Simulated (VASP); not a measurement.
# Fe (Fmmm) in VASP: single point with PBE

Aim: the single point of Fe with PBE.

Everything below comes from runs of VASP 6.6.1. Logs are shortened: lines on timing, memory, paths and dates and some standing lists are left out, and cuts for length are marked.

### Step 1. The cell of the first run

It takes space group Fmmm (No. 69, orthorhombic). The conventional cell has a = 2.915 Å, b = 3.777 Å, c = 3.822 Å, α = 90.00°, β = 90.00°, γ = 90.00°. Fe (site symmetry mmm) has 14 Fe at 2.39 to 2.91 Å within 3.2 Å.

### Step 2. Single point, PBE, collinear spin, antiferromagnetic start

INCAR reads:

```
ALGO     = Normal         # electronic algorithm
EDIFF    = 1E-6           # SCF threshold, eV
ENCUT    = 520            # plane-wave cutoff, eV
GGA      = PE             # functional
ISIF     = 2              # what is computed and relaxed
ISMEAR   = 0              # smearing method
ISPIN    = 2              # spin polarisation
LASPH    = True           # aspherical terms in the spheres
LCHARG   = False          # write CHGCAR
LMAXMIX  = 4              # l up to which the mixer works
LORBIT   = 11             # projections on sites
LREAL    = False          # projectors in reciprocal space
LWAVE    = False          # write WAVECAR
MAGMOM   = 4 -4           # initial moments
NBANDS   = 19             # bands
NELM     = 150            # most SCF steps
PREC     = Accurate       # precision mode
SIGMA    = 0.1            # smearing width, eV
```

KPOINTS reads:

```
k-points
0
Gamma
  20 20 10
```

POSCAR reads:

```
Fe
1.0
    1.4573657186      3.7770286530      1.9112393232
    1.4573657186      0.0000000000      1.9112393232
    2.9147314372      3.7770286530      0.0000000000
Fe
2
Direct
    0.0000000000      0.0000000000      0.0000000000
    0.0000000000      0.0000000000      0.5000000000
```

Potentials or basis: VASP PAW PBE potentials, release 64 (Fe).

Command:

```console
$ cat potpaw_PBE.64/Fe/POTCAR > POTCAR
$ mpirun -np 1 vasp_std > vasp.out
```

OUTCAR:

```text
EDIFF = 1E-6
   ENCUT = 520
   GGA = PE
   ISIF = 2
   ISMEAR = 0
   ISPIN = 2
   LASPH = True
   LORBIT = 11
   LREAL = False
   NELM = 150
   PREC = Accurate

 ion  position               nearest neighbor table
   1  0.000  0.000  0.000-   2 2.39   2 2.39   2 2.39   2 2.39   2 2.69   2 2.69   2 2.69   2 2.69

   2  0.000  0.000  0.500-   1 2.39   1 2.39   1 2.39   1 2.39   1 2.69   1 2.69   1 2.69   1 2.69

  LATTYP: Found a base centered orthorhombic cell.
 ALAT       =     2.9147314372
 B/A-ratio  =     1.3114342535
 C/A-ratio  =     1.2958410524

  Lattice vectors:

 A1 = (  -1.4573657186,   0.0000000000,  -1.9112393232)
 A2 = (  -1.4573657186,   0.0000000000,   1.9112393232)
 A3 = (   0.0000000000,   3.7770286530,   0.0000000000)

Analysis of symmetry for initial positions (statically):
=====================================================================
 Subroutine PRICEL returns following result:

  LATTYP: Found a face centered orthorhombic cell.
 ALAT       =     2.9147314372
 B/A-ratio  =     1.2958410524
 C/A-ratio  =     1.3114342535
[... 12 lines left out ...]
 Subroutine GETGRP returns: Found  8 space group operations
 (whereof  8 operations were pure point group operations)
 out of a pool of  8 trial point group operations.

The static configuration has the point symmetry D_2h.

Analysis of symmetry for dynamics (positions and initial velocities):
=====================================================================
 Subroutine PRICEL returns following result:

  LATTYP: Found a face centered orthorhombic cell.
 ALAT       =     2.9147314372
 B/A-ratio  =     1.2958410524
 C/A-ratio  =     1.3114342535
[... 12 lines left out ...]
 Subroutine GETGRP returns: Found  8 space group operations
 (whereof  8 operations were pure point group operations)
 out of a pool of  8 trial point group operations.

The dynamic configuration has the point symmetry D_2h.

Analysis of structural, dynamic, and magnetic symmetry:
=====================================================================
 Subroutine PRICEL returns following result:

  LATTYP: Found a face centered orthorhombic cell.
 ALAT       =     2.9147314372
 B/A-ratio  =     1.2958410524
 C/A-ratio  =     1.3114342535
[... 12 lines left out ...]
 Subroutine GETGRP returns: Found  8 space group operations
 (whereof  8 operations were pure point group operations)
 out of a pool of  8 trial point group operations.

The overall configuration has the point symmetry D_2h.

 Subroutine INISYM returns: Found  8 space group operations
[... 111 lines left out ...]
   EFERMI_NEDOS =   21; number of points for ismear=-14 and -15
   IALGO  =     38    algorithm
   IMIX   =      4    mixing-type and parameters
     AMIX     =   0.40;   BMIX     =  1.00
     AMIX_MAG =   1.60;   BMIX_MAG =  1.00
  volume/ion in A,a.u.               =      10.52        71.00
  Fermi-wavevector in a.u.,A,eV,Ry     =   1.494262  2.823746 30.379361  2.232820
  Thomas-Fermi vector in A             =   2.606558
   LORBIT       =     11    0 simple, 1 ext, 2 COOP (PROOUT), +10 PAW based schemes
   GGA     = PE    functional components
   LHFCALC =     F    Hartree Fock is set to
   AEXX    =    0.0000 exact exchange contribution
   IVDW    =     0    specifies the selected vdW correction
   LEPSILON=     F    determine dielectric tensor
   LRPA    =     F    only Hartree local field effects (RPA)
 spin polarized calculation
 Gauss-broadening in eV      SIGMA  =   0.10
  energy-cutoff  :      520.00
  volume of cell :       21.04
 maximum number of plane-waves:       582
 NGX is ok and might be reduce to    36

 number of electron      16.0000006 magnetization      -0.0000000

 number of electron      16.0000006 magnetization       0.0000000

 Free energy of the ion-electron system (eV)
  ---------------------------------------------------
  ext. energy  EPLUGINS =         0.00000000
  ---------------------------------------------------
  free energy    TOTEN  =       -16.10064687 eV

  energy without entropy =      -16.08853688  energy(sigma->0) =      -16.09459188

 E-fermi :   6.8171     XC(G=0): -13.5803

 val. band max:        6.8159278507   @ k =   0.4000   0.3000   0.0000
 cond. band min:       6.8177465180   @ k =   0.4000   0.4500   0.2000
 fundamental gap:      0.0018186673
 Fermi energy:         6.8171367123

 spin component 1

 k-point     1 :       0.0000    0.0000    0.0000
  band No.  band energies     occupation
      1      -2.1620      1.00000
      2       1.7414      1.00000
      3       3.1355      1.00000
      4       4.5911      1.00000
      5       5.0421      1.00000
      6       5.1841      1.00000
[... 517 lines left out ...]
     18      29.8398      0.00000
     19      32.9881      0.00000

 [... further k-points ...]

 spin component 2

 k-point     1 :       0.0000    0.0000    0.0000
  band No.  band energies     occupation
      1      -2.1620      1.00000
      2       1.7414      1.00000
      3       3.1355      1.00000
      4       4.5911      1.00000
      5       5.0421      1.00000
      6       5.1841      1.00000
[... 517 lines left out ...]
     18      29.8398      0.00000
     19      32.9881      0.00000

 [... further k-points ...]
[... 5 lines left out ...]
  --------------------------------------------------------------------------------------
  -------------------------------------------------------------------------------------
  Total        2.6110502      1.7897322     -0.2535114      0.0000000      0.0000000      0.0000000
  in kB      198.8208430    136.2808218    -19.3038583      0.0000000      0.0000000      0.0000000
  external PRESSURE =     105.2659355 kB  Pullay stress =       0.0000000 kB

 VOLUME and BASIS-vectors are now :
 -----------------------------------------------------------------------------
  energy-cutoff  :      520.00
  volume of cell :       21.04
      direct lattice vectors                 reciprocal lattice vectors
     1.457365719  3.777028653  1.911239323    -0.343084782  0.264758383  0.261610356
     1.457365719  0.000000000  1.911239323     0.343084782 -0.264758383  0.261610356
     2.914731437  3.777028653  0.000000000     0.343084782  0.000000000 -0.261610356

 POSITION                                       TOTAL-FORCE (eV/Angst)
 -----------------------------------------------------------------------------------
      0.00000      0.00000      0.00000         0.000000      0.000000      0.000000
      1.45737      1.88851      0.00000        -0.000000     -0.000000     -0.000000
 -----------------------------------------------------------------------------------
    total drift:                                0.000000      0.000000      0.000000

  FREE ENERGIE OF THE ION-ELECTRON SYSTEM (eV)
  ---------------------------------------------------
  free  energy   TOTEN  =       -16.1006468746 eV

  energy  without entropy=      -16.0885368811  energy(sigma->0) =      -16.09459188

 total charge

# of ion       s       p       d       tot
------------------------------------------
    1        0.525   0.626   6.283   7.433
    2        0.525   0.626   6.283   7.433
--------------------------------------------------
tot          1.049   1.252  12.565  14.867

 magnetization (x)

# of ion       s       p       d       tot
------------------------------------------
    1        0.015   0.031   1.617   1.662
    2       -0.015  -0.031  -1.617  -1.662
--------------------------------------------------
tot          0.000   0.000   0.000   0.000
```

Run time: 11 min. Hardware: 1 thread of Intel Xeon 8259CL, shared host; peak memory 0.46 GiB.

What came out:

```yaml
Free_energy: -16.1006 eV
Pressure: 10.5 GPa
Band_gap_on_the_k_mesh: zero (filled and empty bands overlap)
Net_moment: 0.00 μB per cell
Site_moments: Fe +1.66, -1.66 μB
Valence_electrons_inside_the_program's_atomic_spheres: Fe 7.43
```

Caveat: the stress differs along the axes, from -2 to 20 GPa; the antiferromagnetic order is the one typed at the start, and another may lie lower.
